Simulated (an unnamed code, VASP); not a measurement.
**Two plane-wave programs on TaF**

```
Ta F
1.0
     2.88241    0.00000    0.00000
    -1.44120    2.49624    0.00000
     0.00000    0.00000    4.14019
Ta F
1 1
Direct
  0.00000 0.00000 0.50000
  0.00000 0.00000 0.00000
```

Alike in both runs: functional PBE; k mesh 9 × 9 × 4; occupations gaussian, width 0.2 eV; no spin polarisation.

The unnamed code relaxed the structure, and its values are those at the end. VASP's run is a single point on that final structure, the one shown.

```csv
,VASP,unnamed code
version,VASP 6.6.1,unnamed code
potentials or method,"VASP PAW PBE potentials, release 64 (Ta_pv, F)","scalar-relativistic, plane waves, PAW"
plane-wave cutoff (eV),600,420
valence electrons in the cell,18,20
```

|  | VASP | unnamed code | unnamed code less VASP |
| --- | --- | --- | --- |
| gap on the k mesh at the Fermi level (eV) | none | none | - |
| pressure (GPa) | 0.0 | 0.1 | +0.05 |

A gap of «none» marks a metal or a gap that the smearing closes. VASP's potentials hold 18 valence electrons a cell and the unnamed code's 20, so a difference there can come from the potentials and not from the codes.

The k mesh is coarse, so the values compare programs but aren't converged. Neither program's run includes spin-orbit coupling.

Time and hardware:

|  | unnamed code | VASP |
| --- | --- | --- |
| wall time | 10 s | not given |
| run on | 1 thread | 1 core |
| processor | Arm Neoverse V2 | Intel Xeon Platinum 8375C (Ice Lake) |
| launch command | `dft run input.yaml --threads 1 --pin off --max-ram 2560MiB --backend cpu --events-out ev --progress --plain --runs-dir out` | `mpirun -np 1 vasp_std > vasp.out` |

Each run was timed once on a shared host, so it is rough. The unnamed code's time covers its whole relaxation, of 10 steps. The unnamed code was a development build. These times show the scale of the cost.
